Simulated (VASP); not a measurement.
Wanted: the native input for a VASP 6.6.1 run.

- Task: single point
- Functional: PBE
- Potentials or basis: VASP PAW PBE potentials, release 64 (Na_pv, Ta_pv, O)
- Cutoff: 600 eV
- k mesh: 4 × 4 × 3
- Occupations: gaussian, width 0.2 eV
- Spin: no spin polarisation
- Dipole correction: no
- Further INCAR settings: ALGO = Normal; EDIFF = 1e-06; NBANDS = 35

The structure of NaTa3O2 lies in POSCAR:

```
NaTa3O2
1.0
    4.9895625093      0.0000000030      0.0000000000
   -2.4947812573      4.3210878853      0.0000000000
    0.0000000000      0.0000000000      4.3464240979
Na Ta O
1 3 2
Direct
    0.0000000000      0.0000000000      0.5000000000
    0.0000000000      0.0000000000      0.0000000000
    0.3333333333      0.6666666667      0.0000000000
    0.6666666667      0.3333333333      0.0000000000
    0.3333333333      0.6666666667      0.5000000000
    0.6666666667      0.3333333333      0.5000000000
```

The cell was generated, and may not be a known phase.

The input as run:

INCAR

```
SYSTEM = NaTa3O2
PREC = Accurate ; ENCUT = 600
EDIFF = 1E-6 ; ISMEAR = 0
SIGMA = 0.2 ; LREAL = .FALSE.
LASPH = .TRUE. ; NELM = 120
ALGO = Normal ; ISIF = 2
LWAVE = .FALSE. ; LCHARG = .FALSE.
GGA = PE ; NBANDS = 35
GGA_COMPAT = .FALSE.
```

KPOINTS

```
Automatic mesh
0
G
  4 4 3
  0 0 0
```

Potentials or basis: VASP PAW PBE potentials, release 64 (Na_pv, Ta_pv, O).

Launch:

```sh
$ cat potpaw_PBE.64/Na_pv/POTCAR potpaw_PBE.64/Ta_pv/POTCAR potpaw_PBE.64/O/POTCAR > POTCAR
$ mpirun -np 1 vasp_std > vasp.out
```

Results of the run:

| Item | Value |
| --- | --- |
| Pressure | 0.5 GPa |
| Band gap on the k mesh | zero (bands 26 and 27 overlap by 0.50 eV) |

Caveat: the k points lie up to 0.48 Å⁻¹ apart, too coarse for converged energies and pressures of a metal; spin-orbit coupling is left out, which moves the levels of the heavy elements.

Run time: 66 s on 1 thread of Intel Xeon 8259CL, on a shared host, peak memory 0.24 GiB.
